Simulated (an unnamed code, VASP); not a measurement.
**La in VASP and in the unnamed code**

```
La
1.0
     3.78100    0.00000    0.00000
    -1.89050    3.27444    0.00000
     0.00000    0.00000    6.12017
La
2
Cartesian
  0.0000 2.1830 1.5300
  1.8905 1.0915 4.5901
```

Change from the starting cell: volume scaled by 1.025, PAW files.

Alike in both runs: task electric field gradients; functional PBE; k mesh 11 × 11 × 6; occupations fermi-dirac, width 0.05 eV; no spin polarisation.

```csv
,VASP,unnamed code
version,VASP 6.6.1,unnamed code
potentials or method,"VASP PAW PBE potentials, release 64 (La)","PAW with the unnamed code's default frozen-core files, scalar-relativistic"
plane-wave cutoff (eV),520,420
valence electrons in the cell,22,22
```

VASP gave:

```
pressure (GPa)                                                : -0.1
traceless stress, the component that is largest in VASP (GPa) : -0.17
size of Vzz on the site where it differs most (V/Å²)          : 11.6
```

Problem. Estimate the unnamed code's values.

Solution. Pressure (GPa): -0.2; traceless stress, the component that is largest in VASP (GPa): -0.18; size of Vzz on the site where it differs most (V/Å²): 10.2.

Spin-orbit coupling is off throughout.

How long it took:

- unnamed code: 7.4 s of wall time on 1 thread of an Arm Neoverse V1, started by `dft run input.yaml --threads 1 --pin off --max-ram 2048MiB --backend cpu --events-out ev --progress --plain --runs-dir out`.

Each time is that of a single run on a host shared with other jobs, which can slow it. A run may also have computed things that aren't shown. The unnamed code was a development build. These times show the scale of the cost.
